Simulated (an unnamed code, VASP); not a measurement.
## CdS3: VASP beside the unnamed code

```
Cd S
1.0
     6.03647    0.00000    0.00000
     0.00000    6.03647    0.00000
     0.00000    0.00000    7.62670
Cd S
2 6
Direct
  0.00000 0.00000 0.00000
  0.50000 0.50000 0.00000
  0.00000 0.50000 0.32870
  0.20374 0.70374 0.18081
  0.79626 0.29626 0.18081
  0.50000 0.00000 0.67130
  0.29626 0.20374 0.81919
  0.70374 0.79626 0.81919
```

Alike in both runs: task relaxation of cell and atoms; functional PBE; k mesh 6 × 6 × 4; no spin polarisation.

```csv
,VASP,unnamed code
version,VASP 6.6.1,unnamed code
potentials or method,"VASP PAW PBE potentials, release 64 (Cd, S)","scalar-relativistic, plane waves, PAW"
plane-wave cutoff (eV),600,420
occupations,"gaussian, width 0.01 eV",fixed
valence electrons in the cell,60,76
```

The unnamed code gave:

| Property | Result |
| --- | --- |
| gap on the k mesh at the Fermi level, each at its own relaxed structure (eV) | 1.72 |
| relaxed volume (Å³/atom) | 34.80 |
| relaxed length of the cell vector where the two differ most in proportion (Å) | 7.645 |

Q: What did VASP give for the same quantities?

A: gap on the k mesh at the Fermi level, each at its own relaxed structure (eV): 1.71; relaxed volume (Å³/atom): 34.45; relaxed length of the cell vector where the two differ most in proportion (Å): 7.567.

VASP's potentials hold 60 valence electrons a cell and the unnamed code's 76, so a difference there can come from the potentials and not from the codes.

Time and hardware:

|  | VASP | unnamed code |
| --- | --- | --- |
| wall time | not given | 35 s |
| run on | 1 core | 3 threads |
| processor | virtual AMD Turin | Intel Xeon 6975P-C (Granite Rapids) |
| launch command | `mpirun -np 1 vasp_std > vasp.out` | `dft run input.yaml --threads 3 --pin off --max-ram 7680MiB --backend cpu --events-out ev --progress --plain --runs-dir out` |

Each time is that of a single run on a host shared with other jobs, which can slow it. The unnamed code's time covers its whole relaxation, of 6 steps. The unnamed code was a development build. These times show the scale of the cost.
